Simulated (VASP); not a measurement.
Wanted: the native input for a VASP 6.6.1 run.

* Task: single point
* Functional: LDA
* Potentials or basis: VASP PAW LDA potentials, release 64 (C, S, O)
* Cutoff: 600 eV
* k mesh: 6 × 6 × 6
* Occupations: gaussian, width 0.05 eV
* Spin: no spin polarisation
* Dipole correction: no
* Further INCAR settings: ALGO = Normal; EDIFF = 1e-06; NBANDS = 15

The structure of CSO lies in POSCAR:

```
CSO
1.0
    3.1292895743      1.8066961781      2.0235195782
   -3.1292895743      1.8066961781      2.0235195782
    0.0000000000     -3.6133923562      2.0235195782
C S O
1 1 1
Direct
    0.7977030000      0.7977030000      0.7977030000
    0.5410040000      0.5410040000      0.5410040000
    0.9914930000      0.9914930000      0.9914930000
```

This cell differs from its parent crystal: strain -0.050 along x and y, +0.000 along z.

These files were run (other wordings do the same):

INCAR

```
SYSTEM = CSO
PREC     = Accurate       ! precision mode
ENCUT    = 600            ! plane-wave cutoff, eV
EDIFF    = 1E-6           ! SCF threshold, eV
ISMEAR   = 0              ! smearing method
SIGMA    = 0.05           ! smearing width, eV
LREAL    = .FALSE.        ! projectors in reciprocal space
LASPH    = .TRUE.         ! aspherical terms in the spheres
NELM     = 120            ! most SCF steps
ALGO     = Normal         ! electronic algorithm
ISIF     = 2              ! what is computed and relaxed
LWAVE    = .FALSE.        ! write WAVECAR
LCHARG   = .FALSE.        ! write CHGCAR
GGA      = CA             ! functional
NBANDS   = 15             ! bands
GGA_COMPAT= .FALSE.
```

KPOINTS

```
regular mesh
0
G
  6 6 6
  0 0 0
```

Potentials or basis: VASP PAW LDA potentials, release 64 (C, S, O).

Launch:

```bash
$ cat potpaw_LDA.64/C/POTCAR potpaw_LDA.64/S/POTCAR potpaw_LDA.64/O/POTCAR > POTCAR
$ mpirun -np 1 vasp_std > vasp.out
```

Results of the run:

```json
{
 "Pressure": "-2.4 GPa",
 "Largest force": "0.696 eV/Å",
 "Band gap on the k mesh": "4.69 eV (least direct gap 4.78 eV)"
}
```

Caveat: the cell differs from its parent crystal (strain -0.050 along x and y, +0.000 along z).

It took 26 s on 1 thread of Intel Xeon 8481C, on a shared host, peak memory 0.19 GiB.
